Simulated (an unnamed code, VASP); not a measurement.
**GaN in VASP and in the unnamed code**

```
Ga N
1.0
    -3.15158    0.00000    0.00000
     0.00000    0.00000   -5.13825
     0.00000   -5.45869    0.00000
Ga N
4 4
Direct
  0.50000 0.00458 0.16927
  0.00000 0.00252 0.66405
  0.00000 0.50252 0.33595
  0.50000 0.50458 0.83073
  0.50000 0.60965 0.16703
  0.00000 0.61061 0.66627
  0.00000 0.11061 0.33373
  0.50000 0.10965 0.83297
```

Change from the starting cell: mode 11 frozen in at -0.015 Å and mode 13 at +0.073 Å (largest displacements).

Alike in both runs: task single point; functional LDA; k mesh 8 × 6 × 6; occupations gaussian, width 0.05 eV; no spin polarisation.

```csv
,VASP,unnamed code
version,VASP 6.6.1,unnamed code
potentials or method,"VASP PAW LDA potentials, release 64 (Ga_d, N), cutoff 520 eV","scalar-relativistic, plane waves, PAW"
valence electrons in the cell,72,72
```

|  | VASP | unnamed code | unnamed code less VASP |
| --- | --- | --- | --- |
| gap on the k mesh at the Fermi level (eV) | 2.06 | 2.05 | -0.010 |
| least direct gap on the mesh (eV) | 2.06 | 2.05 | -0.010 |
| pressure (GPa) | 2.0 | 0.9 | -1.15 |
| traceless stress, the component that is largest in VASP (GPa) | -5.91 | -5.61 | +0.297 |
| rms of the force components (eV/Å) | 0.532 | 0.521 | -0.0105 |

LDA's correlation is that of Perdew and Zunger in VASP and of Perdew and Wang (1992) in the unnamed code. Atom by atom the forces differ by 0.011 eV/Å (rms over components).

Time and hardware:

|  | VASP | unnamed code |
| --- | --- | --- |
| wall time | not given | 13 s |
| run on | 1 core | 4 threads |
| processor | Intel Xeon 6975P-C (Granite Rapids) | Arm Neoverse V1 |
| launch command | `mpirun -np 1 vasp_std > vasp.out` | `dft run input.yaml --threads 4 --pin off --max-ram 8192MiB --backend cpu --events-out ev --progress --plain --runs-dir out` |

Each run was timed once on a host shared with other jobs, which can slow it. A time includes anything else that the run computed. The unnamed code was a development build. These times show the scale of the cost.
